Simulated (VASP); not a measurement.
# MgB2 (P6/mmm) in VASP: vibrations by perturbation theory with PBE

Aim: the vibrations by perturbation theory of MgB2 with PBE.

All numbers are computed with VASP 6.6.1; they aren't measurements. Logs are shortened: lines on timing, memory, paths and dates and some standing lists are left out, and cuts for length are marked.

## (1) The cell of the first run

Symmetry: P6/mmm, No. 191, hexagonal system. The conventional cell has a = 3.070 Å, b = 3.070 Å, c = 3.520 Å, α = 90.00°, β = 90.00°, γ = 120.00°. Within 3.3 Å of Mg (site symmetry 6/mmm) lie 12 B at 2.50 Å and 6 Mg at 3.07 Å. B (site symmetry -6m2) has 3 B at 1.77 Å within 2.4 Å.

## (2) Vibrations by perturbation theory, PBE

INCAR

```
PREC = Accurate ; ENCUT = 600
EDIFF = 1E-8 ; ISMEAR = 0
SIGMA = 0.2 ; LREAL = False
LASPH = True ; NELM = 120
ALGO = Normal ; ISIF = 2
LWAVE = False ; LCHARG = True
GGA = PE ; NBANDS = 11
IBRION = 8 ; NSW = 1
GGA_COMPAT = False
```

KPOINTS

```
regular mesh
0
Gamma
  8 8 6
```

POSCAR

```
MgB2
1.0
    3.0700000000      0.0000000000      0.0000000000
   -1.5350000000      2.6586979896      0.0000000000
    0.0000000000      0.0000000000      3.5200000000
Mg B
1 2
Direct
    0.0000000000      0.0000000000      0.0000000000
    0.3333333333      0.6666666667      0.5000000000
    0.6666666667      0.3333333333      0.5000000000
```

Potentials or basis: VASP PAW PBE potentials, release 64 (Mg, B).

Started as:

```bash
$ cat potpaw_PBE.64/Mg/POTCAR potpaw_PBE.64/B/POTCAR > POTCAR
$ mpirun -np 1 vasp_std > vasp.out
```

OUTCAR:

```text
PREC = Accurate
   ENCUT = 600
   EDIFF = 1E-8
   ISMEAR = 0
   LREAL = False
   LASPH = True
   NELM = 120
   ISIF = 2
   GGA = PE
   IBRION = 8
   NSW = 1

 ion  position               nearest neighbor table
   1  0.000  0.000  0.000-   2 2.50   3 2.50   2 2.50   3 2.50   2 2.50   2 2.50   3 2.50   3 2.50
                             3 2.50   3 2.50   2 2.50   2 2.50
   2  0.333  0.667  0.500-   3 1.77   3 1.77   3 1.77   1 2.50   1 2.50   1 2.50   1 2.50   1 2.50
                             1 2.50
   3  0.667  0.333  0.500-   2 1.77   2 1.77   2 1.77   1 2.50   1 2.50   1 2.50   1 2.50   1 2.50
                             1 2.50

  LATTYP: Found a hexagonal cell.
 ALAT       =     3.0700000000
 C/A-ratio  =     1.1465798046

  Lattice vectors:

 A1 = (   3.0700000000,   0.0000000000,   0.0000000000)
 A2 = (  -1.5350000000,   2.6586979896,   0.0000000000)
 A3 = (   0.0000000000,   0.0000000000,   3.5200000000)

Analysis of symmetry for initial positions (statically):
=====================================================================
 Subroutine PRICEL returns:
 Original cell was already a primitive cell.

 Routine SETGRP: Setting up the symmetry group for a
 hexagonal supercell.

 Subroutine GETGRP returns: Found 24 space group operations
 (whereof 24 operations were pure point group operations)
 out of a pool of 24 trial point group operations.

The static configuration has the point symmetry D_6h.

Analysis of symmetry for dynamics (positions and initial velocities):
=====================================================================
 Subroutine PRICEL returns:
 Original cell was already a primitive cell.

 Routine SETGRP: Setting up the symmetry group for a
 hexagonal supercell.

 Subroutine GETGRP returns: Found 24 space group operations
 (whereof 24 operations were pure point group operations)
 out of a pool of 24 trial point group operations.

The dynamic configuration has the point symmetry D_6h.

 Subroutine INISYM returns: Found 24 space group operations
 (whereof 24 operations are pure point group operations),
 and found     1 'primitive' translations

----------------------------------------------------------------------------------------

                                     Primitive cell

  volume of cell :      28.7310

  direct lattice vectors                    reciprocal lattice vectors
     3.070000000  0.000000000  0.000000000     0.325732899  0.188061977  0.000000000
    -1.535000000  2.658697990  0.000000000     0.000000000  0.376123954  0.000000000
     0.000000000  0.000000000  3.520000000     0.000000000  0.000000000  0.284090909

  length of vectors
     3.070000000  3.070000000  3.520000000     0.376123954  0.376123954  0.284090909

  position of ions in fractional coordinates (direct lattice)
     0.000000000  0.000000000  0.000000000
     0.333333333  0.666666667  0.500000000
     0.666666667  0.333333333  0.500000000

  ion indices of the primitive-cell ions
   primitive index   ion index
                 1           1
                 2           2
                 3           3

----------------------------------------------------------------------------------------

 KPOINTS: regular mesh

Automatic generation of k-mesh.
 Grid dimensions read from file:
 generate k-points for:    8    8    6

 Generating k-lattice:

  Cartesian coordinates                     Fractional coordinates (reciprocal lattice)
     0.040716612  0.023507747  0.000000000     0.125000000  0.000000000  0.000000000
[... 109 lines left out ...]

 E-fermi :   5.3270     XC(G=0): -10.9518

 val. band max:        5.2701894549   @ k =   0.2500   0.2500   0.5000
 cond. band min:       5.3453761435   @ k =   0.2500   0.2500   0.0000
 fundamental gap:      0.0751866887
 Fermi energy:         5.3269998719

 k-point     1 :       0.0000    0.0000    0.0000
  band No.  band energies     occupation
      1      -7.1438      2.00000
      2       2.3402      2.00000
      3       5.7223      0.00519
      4       5.7223      0.00519
      5       6.9534      0.00000
      6      11.7223      0.00000
      7      11.7223      0.00000
      8      13.5917      0.00000
      9      15.3836      0.00000
     10      18.1554      0.00000
     11      21.5639      0.00000
[... 309 lines left out ...]
 k-point    24 :       0.3750    0.0000    0.3333
  band No.  band energies     occupation
      1      -4.0110      2.00000
      2      -0.0377      2.00000
      3       1.3720      2.00000
      4       3.6345      2.00000
      5       6.4634      0.00000
      6      10.8607      0.00000
      7      14.6290      0.00000
      8      15.1948      0.00000
      9      15.6611      0.00000
     10      18.3992      0.00000
     11      18.9605      0.00000

 [... further k-points ...]

------------------------ aborting loop because EDIFF is reached ----------------------------------------

  FORCE on cell =-STRESS in cart. coord.  units (eV):
  Direction    XX          YY          ZZ          XY          YZ          ZX
  --------------------------------------------------------------------------------------
  -------------------------------------------------------------------------------------
  Total        0.2212699      0.2212699     -0.1042024     -0.0000000      0.0000000      0.0000000
  in kB       12.3390854     12.3390854     -5.8108327     -0.0000000      0.0000000      0.0000000
  external PRESSURE =       6.2891127 kB  Pullay stress =       0.0000000 kB

 VOLUME and BASIS-vectors are now :
 -----------------------------------------------------------------------------
  energy-cutoff  :      600.00
  volume of cell :       28.73
      direct lattice vectors                 reciprocal lattice vectors
     3.070000000  0.000000000  0.000000000     0.325732899  0.188061977  0.000000000
    -1.535000000  2.658697990  0.000000000     0.000000000  0.376123954  0.000000000
     0.000000000  0.000000000  3.520000000     0.000000000  0.000000000  0.284090909

 POSITION                                       TOTAL-FORCE (eV/Angst)
 -----------------------------------------------------------------------------------
      0.00000      0.00000      0.00000         0.000000     -0.000000     -0.000000
     -0.00000      1.77247      1.76000         0.000000     -0.000000      0.000000
      1.53500      0.88623      1.76000        -0.000000      0.000000     -0.000000
 -----------------------------------------------------------------------------------
    total drift:                                0.000000      0.000000     -0.000000

  FREE ENERGIE OF THE ION-ELECTRON SYSTEM (eV)
  ---------------------------------------------------
  free  energy   TOTEN  =       -15.3256361407 eV

  energy  without entropy=      -15.3034374222  energy(sigma->0) =      -15.31453678

[... ionic steps 2 to 3 ...]

--------------------------------------- Ionic step        4  -------------------------------------------

------------------------ aborting loop because EDIFF is reached ----------------------------------------
[... 11 lines left out ...]
[... ionic steps 8 to 8 ...]

--------------------------------------- Ionic step        9  -------------------------------------------

 Free energy of the ion-electron system (eV)
  ---------------------------------------------------
  ---------------------------------------------------
  free energy    TOTEN  =        -0.04195793 eV

  energy without entropy =       -0.04195793

------------------------ aborting loop because EDIFF is reached ----------------------------------------

 INTERNAL STRAIN TENSOR  FOR ION    2  DIRECTION 3   (eV/Angst):
 -----------------------------------------------------------------------------
     0.00398  0.00000  0.00000
     0.00000  0.00398 -0.00000
     0.00000  0.00000 -0.01073

 INTERNAL STRAIN TENSOR FOR ION    3 for displacements in x,y,z  (eV/Angst):
          X           Y           Z          XY          YZ          ZX
  --------------------------------------------------------------------------------
  x    -0.00000     0.00000     0.00000     3.92249     0.00000     0.00000
  y     3.92249    -3.92249     0.00000     0.00000     0.00000     0.00000
  z     0.00000     0.00000     0.00000    -0.00000     0.00000     0.00000

 SECOND DERIVATIVES (NOT SYMMETRIZED)
 ------------------------------------
               1X          1Y          1Z          2X          2Y          2Z          3X          3Y          3Z
  1X    -4.697155    0.000000    0.000000    2.348578    0.000000    0.000000    2.348578    0.000000    0.000000
  1Y     0.000000   -4.697155    0.000000    0.000000    2.348578    0.000000    0.000000    2.348578    0.000000
  1Z     0.000000    0.000000   -6.764653    0.000000    0.000000    3.382326    0.000000    0.000000    3.382326
  2X     2.353581    0.000000    0.000000   -6.163127    0.000000    0.000000    3.809546   -0.000000    0.000000
  2Y     0.000000    2.353581    0.000000    0.000000   -6.163127    0.000000    0.000000    3.809546    0.000000
  2Z     0.000000   -0.000000    3.382149    0.000000    0.000000  -11.099882    0.000000    0.000000    7.717733
  3X     2.353581    0.000000    0.000000    3.809546   -0.000000    0.000000   -6.163127    0.000000    0.000000
  3Y     0.000000    2.353581    0.000000    0.000000    3.809546    0.000000    0.000000   -6.163127    0.000000
  3Z     0.000000   -0.000000    3.382149    0.000000    0.000000    7.717733    0.000000    0.000000  -11.099882

 Eigenvectors and eigenvalues of the dynamical matrix
 ----------------------------------------------------

   1 f  =   20.625291 THz   129.592525 2PiTHz  687.985651 cm-1    85.299311 meV
             X         Y         Z           dx          dy          dz
      0.000000  0.000000  0.000000     0.000000   -0.000000    0.000000
     -0.000000  1.772465  1.760000     0.000000   -0.000000   -0.707107
      1.535000  0.886233  1.760000    -0.000000    0.000000    0.707107
[... 43 lines left out ...]
   9 f/i=    0.005323 THz     0.033445 2PiTHz    0.177556 cm-1     0.022014 meV
             X         Y         Z           dx          dy          dz
      0.000000  0.000000  0.000000    -0.487559    0.540394    0.000000
     -0.000000  1.772465  1.760000    -0.324826    0.360026    0.000000
      1.535000  0.886233  1.760000    -0.324826    0.360026    0.000000

--------------------------------------------------------------------------------------------------------

 ELASTIC MODULI CONTR FROM IONIC RELAXATION (kBar)
 Direction    XX          YY          ZZ          XY          YZ          ZX
 --------------------------------------------------------------------------------
 XX        -172.0688    172.0688      0.0000     -0.0000      0.0000      0.0000
 YY         172.0688   -172.0688      0.0000      0.0000      0.0000      0.0000
 ZZ           0.0000      0.0000      0.0000      0.0000      0.0000      0.0000
 XY          -0.0000      0.0000      0.0000   -172.0688      0.0000      0.0000
 YZ           0.0000      0.0000      0.0000      0.0000      0.0000      0.0000
 ZX           0.0000      0.0000      0.0000      0.0000      0.0000      0.0000
 --------------------------------------------------------------------------------
```

Run time: 2.7 min. Hardware: 1 thread of Intel Xeon 8481C, shared host; peak memory 0.29 GiB.

Results:

```
Highest phonon frequency at Γ : 688 cm⁻¹
```

Phonon frequencies in cm⁻¹ (negative: imaginary):
| q point | frequencies |
| --- | --- |
| (0.000, 0.000, 0.000) | 0 0 0 334 334 401 501 501 688 |
